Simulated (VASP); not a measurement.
Crystal: SrSi.

```
Sr Si
1.0
     3.80902    0.00000    0.00000
     0.00000    3.80902    0.00000
     0.00000    0.00000    3.80902
Sr Si
1 1
Direct
  0.00000 0.00000 0.00000
  0.50000 0.50000 0.50000
```

Base run:

* Program: VASP 6.6.1
* Functional: PBE
* Potentials or basis: VASP PAW PBE potentials, release 64 (Sr_sv, Si)
* Cutoff: 500 eV
* k mesh: 10 × 10 × 10
* Occupations: gaussian, width 0.05 eV
* Spin: no spin polarisation

Its results: band gap on the k mesh zero (bands 7 and 8 overlap by 3.48 eV); pressure 0.1 GPa.

Q: The run is repeated on the same cell with these changes: functional from PBE to PBEsol. What comes out?

A: Band gap on the k mesh zero (bands 7 and 8 overlap by 3.50 eV); pressure -1.8 GPa.

PBEsol binds more tightly than PBE, so the same cell stands under less pressure.

Caveats: the PAW data sets were made with another functional, which shifts forces and pressure a little (at least some runs).

Wall time of the runs with 2 atoms in the input: PBEsol single point, 21 s on one MPI rank of Intel Xeon 8481C; PBE single point, 22 s on one MPI rank of AMD EPYC (Zen 3). Each time covers all that its run computed. The hosts were shared, so the times are rough.
